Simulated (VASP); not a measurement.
**WS2: single point with PBE**

Crystal: WS2.

```xyz
6
Lattice="3.1694 0.0000 0.0000 -1.5847 2.7448 0.0000 0.0000 0.0000 12.5836" Properties=species:S:1:pos:R:3 pbc="T T T"
W     0.0000    1.8299    3.1459
W     1.5847    0.9149    9.4377
S     0.0000    1.8299    7.8645
S     1.5847    0.9149    1.5727
S     0.0000    1.8299   11.0109
S     1.5847    0.9149    4.7191
```

```json
{
 "Program": "VASP 6.6.1",
 "Task": "single point",
 "Functional": "PBE",
 "Potentials or basis": "VASP PAW PBE potentials, release 64 (W_sv, S)",
 "Cutoff": "500 eV",
 "k mesh": "8 × 8 × 2",
 "Occupations": "gaussian, width 0.05 eV",
 "Spin": "collinear spin",
 "Starting moments": "[2.0, -2.0, 0.0, 0.0, 0.0, 0.0] μB"
}
```

```yaml
Pressure: 2.1 GPa
Band_gap_on_the_k_mesh: 1.24 eV (least direct gap 2.24 eV)
Net_moment: 0.00 μB per cell
Valence_electrons_inside_the_program's_atomic_spheres: W 12.02; S 3.72
```

Levels at points of the mesh, in eV from the valence-band top:
Spin up:
```
           k point  band 22  band 23  band 24  band 25  band 26  band 27  band 28  band 29  band 30  band 31
(0.00, 0.00, 0.00)    -2.12    -2.12    -1.59    -1.08     0.00     2.35     2.35     2.36     2.36     2.42
(0.50, 0.00, 0.00)    -2.68    -1.88    -1.73    -1.60    -1.45     2.34     2.38     2.66     2.90     3.20
(0.00, 0.00, 0.50)    -2.14    -2.14    -2.14    -0.31    -0.31     2.35     2.35     2.35     2.35     2.50
(0.50, 0.00, 0.50)    -2.78    -1.81    -1.81    -1.51    -1.51     2.36     2.36     2.80     2.80     3.49
```
Spin down:
```csv
k point,band 24,band 25,band 26,band 27,band 28,band 29
"(0.00, 0.00, 0.00)",-1.59,-1.08,0.00,2.35,2.35,2.36
"(0.50, 0.00, 0.00)",-1.73,-1.60,-1.45,2.34,2.38,2.66
"(0.00, 0.00, 0.50)",-2.14,-0.31,-0.31,2.35,2.35,2.35
"(0.50, 0.00, 0.50)",-1.81,-1.51,-1.51,2.36,2.36,2.80
```

Wall time 5.4 min on 1 thread of Oxide Virtual Turin-like Processor, with other jobs on the host, peak memory 0.29 GiB.

Caveat: spin-orbit coupling is left out, which moves the levels of the heavy elements; this functional lacks dispersion, which binds layers or chains, so the pressure and a relaxed spacing across them are unreliable. A k mesh can miss the band edges.
